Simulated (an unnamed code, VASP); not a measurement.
One calculation of In2SiS, two programs

```xyz
4
Lattice="5.2953 0.0000 0.0000 0.0000 5.2953 0.0000 0.0000 0.0000 3.2197" Properties=species:S:1:pos:R:3 pbc="T T T"
In    0.0000    2.6476    0.0000
In    2.6476    0.0000    0.0000
Si    0.0000    0.0000    1.6099
S     2.6476    2.6476    0.0000
```

Alike in both runs: functional PBE; k mesh 3 × 3 × 4; occupations gaussian, width 0.15 eV; no spin polarisation.

The unnamed code relaxed the structure, and its values are those at the end. VASP's run is a single point on that final structure, the one shown.

|  | VASP | unnamed code |
| --- | --- | --- |
| version | VASP 6.6.1 | unnamed code |
| potentials or method | VASP PAW PBE potentials, release 64 (In_d, Si, S) | scalar-relativistic, plane waves, PAW |
| plane-wave cutoff (eV) | 500 | 420 |
| valence electrons in the cell | 36 | 36 |

|  | VASP | unnamed code | unnamed code less VASP |
| --- | --- | --- | --- |
| gap on the k mesh at the Fermi level (eV) | none | none | - |
| pressure (GPa) | -0.1 | -0.1 | +0.04 |

A gap of «none» marks a metal or a gap that the smearing closes. With one functional, cell and mesh, what is left measures potentials, basis and numerics.

The k mesh is coarse, so the values compare programs but aren't converged.

Time and hardware:

|  | unnamed code | VASP |
| --- | --- | --- |
| wall time | 11 s | not given |
| run on | 1 thread | 1 core |
| processor | Intel Xeon Platinum 8488C (Sapphire Rapids) | Intel Xeon 8259CL |
| launch command | `dft run input.yaml --threads 1 --pin off --max-ram 2560MiB --backend cpu --events-out ev --progress --plain --runs-dir out` | `mpirun -np 1 vasp_std > vasp.out` |

Each run was timed once on a host shared with other jobs, which can slow it. The unnamed code's time covers its whole relaxation, of 8 steps. The unnamed code was a development build. These times show the scale of the cost.
